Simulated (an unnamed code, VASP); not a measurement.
**Two plane-wave programs on Mg4O**

```
Mg O
1.0
     4.09571    0.00000    0.00000
     0.00000    4.09571    0.00000
     0.00000    0.00000    4.09571
Mg O
4 1
Direct
  0.00000 0.50000 0.50000
  0.50000 0.50000 0.00000
  0.50000 0.00000 0.50000
  0.00000 0.00000 0.00000
  0.50000 0.50000 0.50000
```

Change from the starting cell: species swapped into the Fe4N type (Pm-3m, No. 221).

Alike in both runs: task relaxation of cell and atoms; functional PBE; k mesh 4 × 4 × 4; occupations gaussian, width 0.1 eV; no spin polarisation.

|  | VASP | unnamed code |
| --- | --- | --- |
| version | VASP 6.6.1 | unnamed code |
| potentials or method | VASP PAW PBE potentials, release 64 (Mg, O), cutoff 600 eV | scalar-relativistic, plane waves, PAW |
| valence electrons in the cell | 14 | 46 |

|  | VASP | unnamed code | unnamed code less VASP |
| --- | --- | --- | --- |
| gap on the k mesh at the Fermi level, each at its own relaxed structure (eV) | none | none | - |
| relaxed volume (Å³/atom) | 17.21 | 17.29 | +0.074 |
| relaxed cell length with the largest relative difference (Å) | 4.415 | 4.422 | +0.0063 |

A gap of «none» marks a metal or a gap that the smearing closes. VASP's potentials hold 14 valence electrons a cell and the unnamed code's 46, so a difference there can come from the potentials and not from the codes.

The k mesh is coarse, so the values compare programs but aren't converged. Noted on VASP's run: the volume moved by over 15 %.

How long it took:

- unnamed code: 7.4 s of wall time on 1 thread of an Intel Xeon Platinum 8375C (Ice Lake), started by `dft run input.yaml --threads 1 --pin off --max-ram 2048MiB --backend cpu --events-out ev --progress --plain --runs-dir out`.

Each run was timed once on a shared host, so it is rough. The unnamed code's time covers its whole relaxation, of 7 steps. The unnamed code was a development build.
